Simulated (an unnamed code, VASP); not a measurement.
One calculation of CsCl, two programs

```
CELL_PARAMETERS angstrom
-0.07020 3.47490 3.47490
3.47490 -0.07020 3.47490
3.47490 3.47490 -0.07020
ATOMIC_POSITIONS crystal
Cs 0.00000 0.00000 0.00000
Cl 0.50000 0.50000 0.50000
```

Change from the starting cell: equal xy, yz and zx shear strains of -2 %, PAW files.

Alike in both runs: task electric field gradients; functional LDA; k mesh 6 × 6 × 6; occupations fermi-dirac, width 0.02 eV; no spin polarisation.

```csv
,VASP,unnamed code
version,VASP 6.6.1,unnamed code
potentials or method,"VASP PAW LDA potentials, release 64 (Cs_sv, Cl)","PAW with the unnamed code's default frozen-core files, scalar-relativistic"
plane-wave cutoff (eV),400,420
valence electrons in the cell,16,16
```

The unnamed code gave:

* gap on the k mesh at the Fermi level (eV): 4.47
* pressure (GPa): -1.7
* traceless stress, the component that is largest in VASP (GPa): 0.09
* size of Vzz on the site where it differs most (V/Å²): 9.3

What did VASP give for the same quantities?

gap on the k mesh at the Fermi level (eV): 4.47; pressure (GPa): -1.7; traceless stress, the component that is largest in VASP (GPa): 0.09; size of Vzz on the site where it differs most (V/Å²): 9.0.

LDA's correlation is that of Perdew and Zunger in VASP and of Perdew and Wang (1992) in the unnamed code.

Spin-orbit coupling is off throughout.

Time and hardware:

- unnamed code: 4 s of wall time on 1 thread of an Arm Neoverse V2, started by `dft run input.yaml --threads 1 --pin off --max-ram 3072MiB --backend cpu --events-out ev --progress --plain --runs-dir out`.

Each time is that of a single run on a host shared with other jobs, which can slow it. A time includes anything else that the run computed. The unnamed code was a development build.
